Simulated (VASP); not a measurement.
# Au (I4/mmm) in VASP: a series of runs, part 2 of 2

VASP 6.6.1. The steps go on from the part before.

### Step 4. Single point, r2SCAN (biaxial strain in the a-b plane: -4.0 %, then relaxed in part)

The input, POSCAR:

```
Au
1.0
    3.1443609254      0.0000000000      0.0000000000
    0.0000000000      3.1443609254      0.0000000000
    0.0000000000      0.0000000000      3.5717590372
Au
2
Direct
    0.0000000000      0.0000000000      0.0000000000
    0.5000000000      0.5000000000      0.5000000000
```

The input, INCAR.step1:

```
SYSTEM = Au
PREC = Accurate ; ENCUT = 520
ISMEAR = 0 ; SIGMA = 0.1
LREAL = .FALSE. ; LASPH = .TRUE.
NELM = 80 ; NBANDS = 18
GGA = PE ; ALGO = Normal
EDIFF = 1E-4 ; LWAVE = .TRUE.
LCHARG = .FALSE.
```

The input, INCAR.step2:

```
SYSTEM = Au
PREC = Accurate ; ENCUT = 520
EDIFF = 1E-6 ; ISMEAR = 0
SIGMA = 0.1 ; LREAL = .FALSE.
LASPH = .TRUE. ; NELM = 80
ALGO = Normal ; ISIF = 2
LWAVE = .FALSE. ; LCHARG = .FALSE.
METAGGA = R2SCAN ; LMIXTAU = .TRUE.
NBANDS = 18 ; ISTART = 1
```

The input, KPOINTS:

```
Automatic mesh
0
G
  16 16 16
  0 0 0
```

Potentials or basis: VASP PAW PBE potentials, release 64 (Au).

Launch:

```sh
$ cat potpaw_PBE.64/Au/POTCAR > POTCAR
$ cp INCAR.step1 INCAR
$ mpirun -np 1 vasp_std > vasp.out
$ cp INCAR.step2 INCAR
$ mpirun -np 1 vasp_std > vasp.out
```

OUTCAR:

```text
SYSTEM = Au
   PREC = Accurate
   ENCUT = 520
   EDIFF = 1E-6
   ISMEAR = 0
   LREAL = .FALSE.
   LASPH = .TRUE.
   NELM = 80
   ISIF = 2
   METAGGA = R2SCAN
   ISTART = 1

 ion  position               nearest neighbor table
   1  0.000  0.000  0.000-   2 2.85   2 2.85   2 2.85   2 2.85   2 2.85   2 2.85   2 2.85   2 2.85

   2  0.500  0.500  0.500-   1 2.85   1 2.85   1 2.85   1 2.85   1 2.85   1 2.85   1 2.85   1 2.85

  LATTYP: Found a simple tetragonal cell.
 ALAT       =     3.1443609254
 C/A-ratio  =     1.1359252713

  Lattice vectors:

 A1 = (   3.1443609254,   0.0000000000,   0.0000000000)
 A2 = (   0.0000000000,   3.1443609254,   0.0000000000)
 A3 = (   0.0000000000,   0.0000000000,   3.5717590372)

Analysis of symmetry for initial positions (statically):
=====================================================================
 Subroutine PRICEL returns following result:

  LATTYP: Found a body centered tetragonal cell.
 ALAT       =     3.1443609254
 C/A-ratio  =     1.1359252713

  Lattice vectors:

 A1 = (  -1.5721804627,  -1.5721804627,  -1.7858795186)
 A2 = (   1.5721804627,   1.5721804627,  -1.7858795186)
 A3 = (   1.5721804627,  -1.5721804627,   1.7858795186)

   2 primitive cells build up your supercell.

 Routine SETGRP: Setting up the symmetry group for a
 simple tetragonal supercell.

 Subroutine GETGRP returns: Found 16 space group operations
 (whereof 16 operations were pure point group operations)
 out of a pool of 16 trial point group operations.

The static configuration has the point symmetry D_4h.

Analysis of symmetry for dynamics (positions and initial velocities):
=====================================================================
 Subroutine PRICEL returns following result:

  LATTYP: Found a body centered tetragonal cell.
 ALAT       =     3.1443609254
 C/A-ratio  =     1.1359252713
[... 129 lines left out ...]
   ISMEAR =     0;   SIGMA  =   0.10  broadening in eV -4-tet -1-fermi 0-gaus
   EFERMI_NEDOS =   21; number of points for ismear=-14 and -15
   IALGO  =     38    algorithm
   IMIX   =      4    mixing-type and parameters
     AMIX     =   0.40;   BMIX     =  1.00
     AMIX_MAG =   1.60;   BMIX_MAG =  1.00
  volume/ion in A,a.u.               =      17.66       119.16
  Fermi-wavevector in a.u.,A,eV,Ry     =   1.398192  2.642199 26.598577  1.954940
  Thomas-Fermi vector in A             =   2.521374
   LORBIT       =      0    0 simple, 1 ext, 2 COOP (PROOUT), +10 PAW based schemes
   METAGGA = R2SCAN    functional components
   LHFCALC =     F    Hartree Fock is set to
   AEXX    =    0.0000 exact exchange contribution
   IVDW    =     0    specifies the selected vdW correction
   LEPSILON=     F    determine dielectric tensor
   LRPA    =     F    only Hartree local field effects (RPA)
 non-spin polarized calculation
 Gauss-broadening in eV      SIGMA  =   0.10
  energy-cutoff  :      520.00
  volume of cell :       35.31
 maximum number of plane-waves:       984
 NGX is ok and might be reduce to    24

 number of electron      22.0000003 magnetization

 Free energy of the ion-electron system (eV)
  ---------------------------------------------------
  ext. energy  EPLUGINS =         0.00000000
  ---------------------------------------------------
  free energy    TOTEN  =      -101.16167120 eV

  energy without entropy =     -101.15883698  energy(sigma->0) =     -101.16025409

 E-fermi :   8.7957     XC(G=0): -13.3748

 val. band max:        8.7947101502   @ k =   0.5000   0.4375   0.0000
 cond. band min:       8.8036584382   @ k =   0.2500   0.0000   0.3750
 fundamental gap:      0.0089482880
 Fermi energy:         8.7957480080

 k-point     1 :       0.0000    0.0000    0.0000
  band No.  band energies     occupation
      1      -0.9471      2.00000
      2       1.8994      2.00000
      3       1.9822      2.00000
      4       3.6631      2.00000
      5       3.6631      2.00000
      6       4.3782      2.00000
[... 481 lines left out ...]
      5       3.6559      2.00000
      6       3.6559      2.00000
[... 10 lines left out ...]
     17      22.3593      0.00000
     18      22.3593      0.00000

 [... further k-points ...]

------------------------ aborting loop because EDIFF is reached ----------------------------------------

  FORCE on cell =-STRESS in cart. coord.  units (eV):
  Direction    XX          YY          ZZ          XY          YZ          ZX
  --------------------------------------------------------------------------------------
  -------------------------------------------------------------------------------------
  Total       -0.1347894     -0.1347894      0.0664419      0.0000000      0.0000000     -0.0000000
  in kB       -6.1153235     -6.1153235      3.0144315      0.0000000      0.0000000     -0.0000000
  external PRESSURE =      -3.0720718 kB  Pullay stress =       0.0000000 kB

 VOLUME and BASIS-vectors are now :
 -----------------------------------------------------------------------------
  energy-cutoff  :      520.00
  volume of cell :       35.31
      direct lattice vectors                 reciprocal lattice vectors
     3.144360925  0.000000000  0.000000000     0.318029649  0.000000000  0.000000000
     0.000000000  3.144360925  0.000000000     0.000000000  0.318029649  0.000000000
     0.000000000  0.000000000  3.571759037     0.000000000  0.000000000  0.279974094

 POSITION                                       TOTAL-FORCE (eV/Angst)
 -----------------------------------------------------------------------------------
      0.00000      0.00000      0.00000        -0.000000     -0.000000     -0.000000
      1.57218      1.57218      1.78588         0.000000      0.000000      0.000000
 -----------------------------------------------------------------------------------
    total drift:                                0.000000      0.000000     -0.000000

  FREE ENERGIE OF THE ION-ELECTRON SYSTEM (eV)
  ---------------------------------------------------
  free  energy   TOTEN  =      -101.1616712000 eV

  energy  without entropy=     -101.1588369838  energy(sigma->0) =     -101.16025409
```

OUTCAR.step1:

```text
SYSTEM = Au
   PREC = Accurate
   ENCUT = 520
   ISMEAR = 0
   LREAL = .FALSE.
   LASPH = .TRUE.
[... 748 lines left out ...]
      0.00000      0.00000      0.00000         0.000000      0.000000     -0.000000
      1.57218      1.57218      1.78588        -0.000000     -0.000000      0.000000
 -----------------------------------------------------------------------------------
    total drift:                                0.000000      0.000000     -0.000000

  FREE ENERGIE OF THE ION-ELECTRON SYSTEM (eV)
  ---------------------------------------------------
  free  energy   TOTEN  =        -6.4070136216 eV

  energy  without entropy=       -6.4046449117  energy(sigma->0) =       -6.40582927
```

It took 5.9 min on 1 thread of AMD EPYC 9R45 (Zen 5), shared host; peak memory 0.29 GiB.

What came out:

```yaml
Free_energy: -101.1617 eV
Pressure: -0.3 GPa
Band_gap_on_the_k_mesh: zero (bands 11 and 12 overlap by 6.54 eV)
```

Stress tensor (GPa, compression positive):
```
-0.61  0.00  0.00
 0.00 -0.61  0.00
 0.00  0.00  0.30
```

Levels at points of the mesh, in eV from the Fermi level:
```tsv
k point	band 7	band 8	band 9	band 10	band 11	band 12	band 13	band 14	band 15	band 16
(0.00, 0.00, 0.00)	-3.65	-2.86	-2.14	-1.88	-1.88	4.27	7.88	7.88	8.92	15.84
(0.50, 0.00, 0.00)	-4.19	-4.19	-3.62	-3.62	-1.54	-1.54	11.79	11.79	12.44	12.44
(0.50, 0.50, 0.00)	-2.61	-2.61	-1.53	-1.53	0.17	0.17	4.18	4.18	11.88	11.88
(0.00, 0.00, 0.50)	-4.07	-4.07	-3.36	-3.36	-3.02	-3.02	14.31	14.31	14.31	14.31
(0.50, 0.00, 0.50)	-2.75	-2.75	-1.74	-1.74	-0.55	-0.55	3.15	3.15	13.73	13.73
(0.50, 0.50, 0.50)	-3.17	-3.17	-2.59	-2.59	3.17	3.17	7.01	7.01	7.01	7.01
```

Caveat: the cell differs from its parent crystal (biaxial strain in the a-b plane: -4.0 %, then relaxed in part); the PAW data sets were made with another functional, which shifts forces and pressure a little; spin-orbit coupling is left out, which moves the levels of the heavy elements.

### Step 5. Single point, r2SCAN (biaxial strain in the a-b plane: -6.0 %, then relaxed in part)

The input, POSCAR:

```
Au
1.0
    3.0788534061      0.0000000000      0.0000000000
    0.0000000000      3.0788534061      0.0000000000
    0.0000000000      0.0000000000      3.7255454858
Au
2
Direct
    0.0000000000      0.0000000000      0.0000000000
    0.5000000000      0.5000000000      0.5000000000
```

The input, INCAR.step1:

```
  PREC = Accurate
  ENCUT = 520
  ISMEAR = 0
  SIGMA = 0.1
  LREAL = F
  LASPH = T
  NELM = 80
  NBANDS = 18
  GGA = PE
  ALGO = Normal
  EDIFF = 1E-4
  LWAVE = T
  LCHARG = F
```

The input, INCAR.step2:

```
  PREC = Accurate
  ENCUT = 520
  EDIFF = 1E-6
  ISMEAR = 0
  SIGMA = 0.1
  LREAL = F
  LASPH = T
  NELM = 80
  ALGO = Normal
  ISIF = 2
  LWAVE = F
  LCHARG = F
  METAGGA = R2SCAN
  LMIXTAU = T
  NBANDS = 18
  ISTART = 1
```

The input, KPOINTS:

```
Automatic mesh
0
Gamma
  16 16 16
```

Launch:

```sh
$ cat potpaw_PBE.64/Au/POTCAR > POTCAR
$ cp INCAR.step1 INCAR
$ mpirun -np 1 vasp_std > vasp.out
$ cp INCAR.step2 INCAR
$ mpirun -np 1 vasp_std > vasp.out
```

Wall time 5.9 min (1 thread of AMD EPYC 9R45 (Zen 5), shared host); peak memory 0.28 GiB.

The run converged. Its results:

```yaml
Free_energy: -101.1710 eV
Pressure: -0.4 GPa
Band_gap_on_the_k_mesh: zero (bands 11 and 12 overlap by 7.07 eV)
```

Stress tensor (GPa, compression positive):
```
-0.77  0.00  0.00
 0.00 -0.77  0.00
 0.00  0.00  0.30
```

Levels at points of the mesh, in eV from the Fermi level:
```csv
k point,band 8,band 9,band 10,band 11,band 12,band 13,band 14,band 15
"(0.00, 0.00, 0.00)",-2.87,-2.18,-1.83,-1.83,3.30,8.11,8.59,8.59
"(0.50, 0.00, 0.00)",-4.09,-3.56,-3.56,-1.22,-1.22,10.93,10.93,11.78
"(0.50, 0.50, 0.00)",-2.40,-1.54,-1.54,0.47,0.47,4.59,4.59,11.41
"(0.00, 0.00, 0.50)",-3.92,-3.37,-3.37,-3.20,-3.20,14.51,14.51,14.51
"(0.50, 0.00, 0.50)",-2.57,-1.84,-1.84,-0.59,-0.59,3.07,3.07,14.12
"(0.50, 0.50, 0.50)",-3.27,-2.39,-2.39,3.52,3.52,6.84,6.84,6.84
```

Caveat: the cell differs from its parent crystal (biaxial strain in the a-b plane: -6.0 %, then relaxed in part); the PAW data sets were made with another functional, which shifts forces and pressure a little; spin-orbit coupling is left out, which moves the levels of the heavy elements.

### Step 6. Summary

```csv
cell,gap on the mesh (eV),pressure (GPa)
"a = 3.406, b = 3.406, c = 3.023 Å, 2 atoms",none,1.0
"a = 3.210, b = 3.210, c = 3.426 Å, 2 atoms",none,-0.1
"a = 3.144, b = 3.144, c = 3.572 Å, 2 atoms",none,-0.3
"a = 3.079, b = 3.079, c = 3.726 Å, 2 atoms",none,-0.4
```

Alike in all rows: task single point; level r2SCAN; potentials or basis VASP PAW PBE potentials, release 64 (Au); no spin polarisation; k mesh 16 × 16 × 16; cutoff (eV) 520; smearing gaussian 0.1 eV.

Caveats: the PAW data sets were made with another functional, which shifts forces and pressure a little; spin-orbit coupling is left out, which moves the levels of the heavy elements.

Absolute energies hang on the potentials; compare differences alone.

The gap in the log of VASP goes by the Fermi energy; the results here count the filled bands.